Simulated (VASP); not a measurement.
Wanted: the native input for a VASP 6.6.1 run.

```
Task                   : single point
Functional             : PBE
Potentials or basis    : VASP PAW PBE potentials, release 64 (Be)
Cutoff                 : 520 eV
k mesh                 : 10 × 6 × 10
Occupations            : gaussian, width 0.2 eV
Spin                   : no spin polarisation
Dipole correction      : no
Further INCAR settings : ALGO = Fast; EDIFF = 1e-07; NBANDS = 18
```

The structure of Be lies in POSCAR:

```
Be
1.0
    1.1300590259      1.9577106180      0.0000864954
   -3.3668851832      1.9439891302     -0.0056163233
    0.0047731432     -1.3084247556      7.1859094639
Be
8
Direct
    0.3135067017      0.1038602373      0.6272030416
    0.8135348931      0.6038298892      0.6271982505
    0.1864676439      0.3961875536      0.3727852994
    0.6864731082      0.8961706541      0.3728181447
    0.5615309337      0.1888957500      0.1228717497
    0.0613760466      0.6888869862      0.1228856111
    0.9385179488      0.3111010883      0.8771063179
    0.4385927242      0.8110678411      0.8771315850
```

One way to write it, as run:

INCAR

```
ALGO = Fast ; EDIFF = 1E-7
ENCUT = 520 ; GGA = PE
ISIF = 2 ; ISMEAR = 0
LASPH = T ; LCHARG = F
LREAL = F ; LWAVE = F
NBANDS = 18 ; NELM = 100
PREC = Accurate ; SIGMA = 0.2
```

KPOINTS

```
k-points
0
Gamma
  10 6 10
```

Potentials or basis: VASP PAW PBE potentials, release 64 (Be).

The run is started by

```bash
$ cat potpaw_PBE.64/Be/POTCAR > POTCAR
$ mpirun -np 1 vasp_std > vasp.out
```

It gave:

The pressure is 0.1 GPa. The band gap on the k mesh is zero (bands 8 and 9 overlap by 1.43 eV).

It took 2.4 min on 1 thread of Intel(R) Xeon(R) 6975P-C (Granite Rapids), with other jobs on the host, peak memory 0.34 GiB.
